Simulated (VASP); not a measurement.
A run of VASP 6.6.1 is set up as follows.

Contents of INCAR:

```
SYSTEM = Pt
  PREC = Accurate
  ENCUT = 500
  EDIFF = 1E-7
  ISMEAR = 0
  SIGMA = 0.1
  LREAL = .FALSE.
  LASPH = .TRUE.
  NELM = 120
  ALGO = Normal
  ISIF = 3
  LWAVE = .FALSE.
  LCHARG = .FALSE.
  GGA = PE
  IBRION = 2
  NSW = 100
  EDIFFG = -0.005
  GGA_COMPAT = .FALSE.
  NELMIN = 4
```

KPOINTS

```
regular mesh
0
G
  18 18 18
  0 0 0
```

POSCAR

```
Pt
1.0
    0.0000000000      2.0033524269      2.0033524269
    2.0033524269      0.0000000000      2.0033524269
    2.0033524269      2.0033524269      0.0000000000
Pt
1
Direct
    0.0000000000      0.0000000000      0.0000000000
```

Potentials or basis: VASP PAW PBE potentials, release 64 (Pt).

Run with:

```sh
$ cat potpaw_PBE.64/Pt/POTCAR > POTCAR
$ mpirun -np 1 vasp_std > vasp.out
```

Question: What does it give for the relaxed cell?

Answer: a = 2.806 Å, b = 2.806 Å, c = 2.806 Å, α = 60.00°, β = 60.00°, γ = 60.00°.

Question: What does it give for the relaxed volume?

Answer: 15.61 Å³/atom.

Question: Estimate the band gap on the k mesh.

Answer: Zero (bands 5 and 6 overlap by 2.10 eV).

Question: Estimate the space group after relaxing (to 0.1 Å).

Answer: Fm-3m (No. 225).

The path:
| step | energy change (eV) | largest force (eV/Å) | pressure (GPa) | volume (Å³) |
| --- | --- | --- | --- | --- |
| 1 | 0.0000 | 0.0000 | -6.76 | 16.08 |
| 2 | 0.0549 | 0.0000 | 21.25 | 14.55 |
| 3 | -0.0102 | 0.0000 | -0.18 | 15.62 |
| 4 | -0.0102 | 0.0000 | -0.02 | 15.61 |

Caveat: spin-orbit coupling is left out, which moves the levels of the heavy elements.

Time and hardware: the PBE cell relaxation behind this took 30 s on one MPI rank of Intel Xeon 8481C. The host was shared with other jobs, which can slow a run.
